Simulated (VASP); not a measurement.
Crystal: GaSe.

```
Ga Se
1.0
     3.74200    0.00000    0.00000
    -1.87100    3.24067    0.00000
     0.00000    0.00000   15.91900
Ga Se
4 4
Direct
  0.33333 0.66667 0.17700
  0.66667 0.33333 0.67700
  0.33333 0.66667 0.32300
  0.66667 0.33333 0.82300
  0.33333 0.66667 0.60000
  0.66667 0.33333 0.10000
  0.33333 0.66667 0.90000
  0.66667 0.33333 0.40000
```

| Quantity | Value |
| --- | --- |
| Program | VASP 6.6.1 |
| Task | relaxation of cell and atoms |
| Functional | PBE |
| Potentials or basis | VASP PAW PBE potentials, release 64 (Ga_d, Se) |
| Cutoff | 500 eV |
| k mesh | 6 × 6 × 2 |
| Occupations | gaussian, width 0.01 eV |
| Spin | no spin polarisation |

At the start: pressure 3.2 GPa; volume 24.13 Å³/atom.

Problem. How do energy, volume and symmetry change on relaxing?

Solution. Over 20 steps the energy falls by 37.8 meV/atom and the volume is 27.63 Å³/atom (+14.5 %); space group P6_3/mmc (No. 194, to 0.1 Å) before and after.

The path:
| step | energy change (eV) | largest force (eV/Å) | pressure (GPa) | volume (Å³) |
| --- | --- | --- | --- | --- |
| 1 | 0.0000 | 1.2300 | 3.15 | 193.04 |
| 2 | -0.2258 | 0.2279 | -0.19 | 206.58 |
| 3 | -0.2333 | 0.2144 | 0.25 | 204.26 |
| 4 | -0.2482 | 0.1771 | 0.02 | 205.88 |
| 5 | -0.2540 | 0.1385 | -0.22 | 207.64 |
| 6 | -0.2588 | 0.0950 | 0.20 | 206.98 |
| 7 | -0.2591 | 0.1173 | 0.31 | 206.81 |
| 8 | -0.2633 | 0.1084 | 0.29 | 207.38 |
| 9 | -0.2742 | 0.0809 | 0.26 | 209.10 |
| 10 | -0.2894 | 0.0253 | 0.20 | 212.54 |
| 11 | -0.2994 | 0.1002 | 0.22 | 219.38 |
| 12 | -0.2870 | 0.2351 | -0.54 | 225.50 |
| 13 | -0.3025 | 0.0164 | -0.03 | 221.27 |
| 14 | -0.3025 | 0.0133 | -0.03 | 221.22 |
| 15 | -0.3025 | 0.0111 | 0.00 | 221.18 |
| 16 | -0.3026 | 0.0123 | -0.02 | 221.14 |
| 17 | -0.3026 | 0.0067 | -0.02 | 221.15 |
| 18 | -0.3026 | 0.0080 | -0.02 | 221.15 |
| 19 | -0.3025 | 0.0092 | 0.06 | 220.90 |
| 20 | -0.3026 | 0.0049 | 0.00 | 221.07 |

Final structure:
```
CELL_PARAMETERS angstrom
3.82011 0.00000 0.00000
-1.91005 3.30831 0.00000
0.00000 0.00000 17.49248
ATOMIC_POSITIONS crystal
Ga 0.33333 0.66667 0.17942
Ga 0.66667 0.33333 0.67942
Ga 0.33333 0.66667 0.32058
Ga 0.66667 0.33333 0.82058
Se 0.33333 0.66667 0.61243
Se 0.66667 0.33333 0.11243
Se 0.33333 0.66667 0.88757
Se 0.66667 0.33333 0.38757
```

Caveat: this functional lacks dispersion, which binds layers or chains, so the pressure and a relaxed spacing across them are unreliable.

Timing: a run of the PBE cell relaxation behind this (8 atoms in its input) needed 24 min (wall time) on one MPI rank of Intel Xeon Platinum 8375C (Ice Lake). Command: `mpirun -np 1 vasp_std > vasp.out`. The host was shared with other jobs, which can slow a run.
